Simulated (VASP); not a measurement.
TePb3Se2: relaxation of shape and atoms at fixed volume with PBE

TePb3Se2:

```
CELL_PARAMETERS angstrom
4.29260 0.00000 0.00000
-2.14630 3.71750 0.00000
0.00000 0.00000 10.50609
ATOMIC_POSITIONS crystal
Te 0.00000 0.00000 0.50000
Pb 0.33333 0.66667 0.68136
Pb 0.66667 0.33333 0.31864
Pb 0.00000 0.00000 0.00000
Se 0.33333 0.66667 0.15996
Se 0.66667 0.33333 0.84004
```

```json
{
 "Program": "VASP 6.6.1",
 "Task": "relaxation of shape and atoms at fixed volume",
 "Functional": "PBE",
 "Potentials or basis": "VASP PAW PBE potentials, release 64 (Te, Pb_d, Se)",
 "Cutoff": "600 eV",
 "k mesh": "12 × 12 × 4",
 "Occupations": "gaussian, width 0.02 eV",
 "Spin": "no spin polarisation",
 "Dipole correction": "no",
 "Further INCAR settings": "ALGO = Normal; EDIFF = 1e-06; IBRION = 2; EDIFFG = -0.01; NSW = 50; ISIF = 4"
}
```

```yaml
Pressure_after_relaxing: 7.4 GPa
Largest_force_after_relaxing: 0.010 eV/Å
Band_gap_on_the_k_mesh: 0.19 eV
```

Forces on the atoms (eV/Å):
```
Te   0.000  0.000  0.000
Pb   0.000  0.000  0.010
Pb   0.000  0.000 -0.010
Pb   0.000  0.000  0.000
Se   0.000  0.000 -0.002
Se   0.000  0.000  0.002
```

Final structure:
```
Te Pb Se
1.0
     4.29260    0.00000    0.00000
    -2.14630    3.71750    0.00000
     0.00000    0.00000   10.50609
Te Pb Se
1 3 2
Direct
  0.00000 0.00000 0.50000
  0.33333 0.66667 0.68136
  0.66667 0.33333 0.31864
  0.00000 0.00000 0.00000
  0.33333 0.66667 0.15996
  0.66667 0.33333 0.84004
```

Levels at points of the mesh, in eV from the valence-band top:
| k point | band 27 | band 28 | band 29 | band 30 | band 31 | band 32 | band 33 | band 34 |
| --- | --- | --- | --- | --- | --- | --- | --- | --- |
| (0.00, 0.00, 0.00) | -1.25 | -1.25 | -0.81 | -0.63 | 1.24 | 1.43 | 1.87 | 1.87 |
| (0.50, 0.00, 0.00) | -2.61 | -2.08 | -1.65 | -1.62 | 1.84 | 1.87 | 2.43 | 2.65 |
| (0.00, 0.00, 0.50) | -1.46 | -1.21 | -1.21 | 0.00 | 0.25 | 1.28 | 1.28 | 2.99 |
| (0.50, 0.00, 0.50) | -3.01 | -1.61 | -1.54 | 0.00 | 0.19 | 1.30 | 1.31 | 3.42 |

Wall time 2.6 min on 4 MPI ranks on Oxide Virtual Turin-like Processor, with other jobs on the host, peak memory 0.64 GiB a rank.

Caveat: the relaxation stopped at its first step, so nothing moved; spin-orbit coupling is left out, which moves the levels of the heavy elements. A k mesh can miss the band edges.
